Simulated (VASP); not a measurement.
## Rb: single point with PBEsol

The system is Rb.

```xyz
4
Lattice="5.0888 0.0848 0.0000 -2.4709 4.3646 0.0000 0.0000 0.0000 16.8837" Properties=species:S:1:pos:R:3 pbc="T T T"
Rb    0.0000    0.0000    0.0000
Rb    0.0490    2.9380   12.6628
Rb    0.0000    0.0000    8.4419
Rb    2.5689    1.5114    4.2209
```

```
Program             : VASP 6.6.1
Task                : single point
Functional          : PBEsol
Potentials or basis : VASP PAW PBE potentials, release 64 (Rb_sv)
Cutoff              : 520 eV
k mesh              : 8 × 8 × 2
Occupations         : fermi-dirac, width 0.05 eV
Spin                : no spin polarisation
```

```json
{
 "Pressure": "-0.2 GPa",
 "Largest force": "0.006 eV/Å",
 "Band gap on the k mesh": "zero (bands 18 and 19 overlap by 1.91 eV)"
}
```

Forces in eV/Å, atoms in the order of the input:
```
Rb   0.000  0.000  0.000
Rb   0.006  0.000  0.000
Rb   0.000  0.000  0.000
Rb  -0.006  0.000  0.000
```

Levels at points of the mesh, in eV from the Fermi level:
| k point | band 16 | band 17 | band 18 | band 19 | band 20 | band 21 |
| --- | --- | --- | --- | --- | --- | --- |
| (0.00, 0.00, 0.00) | -12.88 | -1.88 | -1.25 | -1.25 | 0.14 | 0.63 |
| (0.50, 0.00, 0.00) | -12.89 | 0.07 | 0.22 | 0.42 | 0.49 | 0.83 |
| (0.00, 0.50, 0.00) | -12.90 | 0.13 | 0.27 | 0.47 | 0.54 | 0.88 |
| (0.50, 0.50, 0.00) | -12.90 | 0.18 | 0.33 | 0.51 | 0.58 | 0.93 |
| (0.00, 0.00, 0.50) | -12.89 | -1.72 | -1.72 | -0.54 | -0.54 | 1.36 |
| (0.50, 0.00, 0.50) | -12.90 | 0.16 | 0.16 | 0.38 | 0.38 | 1.02 |
| (0.00, 0.50, 0.50) | -12.90 | 0.21 | 0.21 | 0.43 | 0.43 | 1.06 |
| (0.50, 0.50, 0.50) | -12.90 | 0.26 | 0.26 | 0.48 | 0.48 | 1.09 |

It took 8.3 min on 1 thread of Intel(R) Xeon(R) Processor (Emerald Rapids) (shared host), peak memory 0.78 GiB.

Caveat: the PAW data sets were made with another functional, which shifts forces and pressure a little.
